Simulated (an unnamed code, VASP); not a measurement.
**HgTe: VASP beside the unnamed code**

The input INCAR:

```
  PREC = Accurate
  ENCUT = 500
  EDIFF = 1E-7
  ISMEAR = 0
  SIGMA = 0.1
  LREAL = False
  LASPH = True
  NELM = 120
  ALGO = Normal
  ISIF = 3
  LWAVE = False
  LCHARG = False
  GGA = PE
  IBRION = 2
  NSW = 65
  EDIFFG = -0.01
  GGA_COMPAT = False
  NELMIN = 4
  LUSENCCL = False
```

KPOINTS

```
Automatic mesh
0
Gamma
  12 12 3
```

POSCAR

```
HgTe
1.0
    4.6984519703      0.0000000000      0.0000000000
   -2.3492259851      4.0689787647      0.0000000000
    0.0000000000      0.0000000000     19.2821893295
Hg Te
5 5
Direct
    0.0000000000      0.0000000000      0.0000000000
    0.3333333333      0.6666666667      0.2000000000
    0.0000000000      0.0000000000      0.4000000000
    0.6666666667      0.3333333333      0.6000000000
    0.3333333333      0.6666666667      0.8000000000
    0.0000000000      0.0000000000      0.1500000000
    0.3333333333      0.6666666667      0.3500000000
    0.0000000000      0.0000000000      0.5500000000
    0.6666666667      0.3333333333      0.7500000000
    0.3333333333      0.6666666667      0.9500000000
```

Input for the unnamed code:

```yaml
crystal:
  lattice:
    - [4.6984519703, 0.0, 0.0]
    - [-2.3492259851, 4.0689787647, 0.0]
    - [0.0, 0.0, 19.2821893295]
  atoms:
    - { symbol: Hg, position: [0.0, 0.0, 0.0] }
    - { symbol: Te, position: [0.0, 0.0, 0.15] }
    - { symbol: Hg, position: [0.3333333333, 0.6666666667, 0.2] }
    - { symbol: Te, position: [0.3333333333, 0.6666666667, 0.35] }
    - { symbol: Hg, position: [0.0, 0.0, 0.4] }
    - { symbol: Te, position: [0.0, 0.0, 0.55] }
    - { symbol: Hg, position: [0.6666666667, 0.3333333333, 0.6] }
    - { symbol: Te, position: [0.6666666667, 0.3333333333, 0.75] }
    - { symbol: Hg, position: [0.3333333333, 0.6666666667, 0.8] }
    - { symbol: Te, position: [0.3333333333, 0.6666666667, 0.95] }
basis:
  ecutwfc: 420
kpoints:
  mp_grid: { grid: [12, 12, 3] }
hamiltonian:
  xc: pbe
scf:
  occupations: { method: gaussian, width: 0.1 }
output:
  forces: true
  stress: true
  eigenvalues: true
  populations: true
relax:
  adjacent_minimum: "off"
  f_tol: 0.01
  max_steps: 45
  cell: { stress_tol: 0.05 }
```

Alike in both runs: task relaxation of cell and atoms; functional PBE; k mesh 12 × 12 × 3; occupations gaussian, width 0.1 eV; no spin polarisation.

```csv
,VASP,unnamed code
version,VASP 6.6.1,unnamed code
potentials or method,"VASP PAW PBE potentials, release 64 (Hg, Te), cutoff 500 eV","scalar-relativistic, plane waves, PAW"
valence electrons in the cell,90,180
```

The unnamed code gave:

| Quantity | Value |
| --- | --- |
| gap on the k mesh at the Fermi level, each at its own relaxed structure (eV) | none |
| relaxed volume (Å³/atom) | 36.79 |
| relaxed cell length with the largest relative difference (Å) | 19.231 |

Task: What did VASP give for the same quantities?

Result: gap on the k mesh at the Fermi level, each at its own relaxed structure (eV): none; relaxed volume (Å³/atom): 36.86; relaxed cell length with the largest relative difference (Å): 19.245.

A gap of «none» marks a metal or a gap that the smearing closes. VASP's potentials hold 90 valence electrons a cell and the unnamed code's 180, so a difference there can come from the potentials and not from the codes.

Neither program's run includes spin-orbit coupling.

Cost of the runs:

|  | VASP | unnamed code |
| --- | --- | --- |
| wall time | not given | 6.7 min |
| run on | 1 MPI rank | 1 thread |
| processor | AMD EPYC 7R13 (Zen 3) | Intel Xeon 6975P-C (Granite Rapids) |
| GPUs | 1 NVIDIA H100 GPU | none |
| launch command | `mpirun -np 1 vasp_std > vasp.out` | `dft run input.yaml --threads 1 --pin off --max-ram 2560MiB --backend cpu --events-out ev --progress --plain --runs-dir out` |

Each time is that of a single run on a shared host, so it is rough. The unnamed code's time covers its whole relaxation, of 4 steps. The unnamed code was a development build.
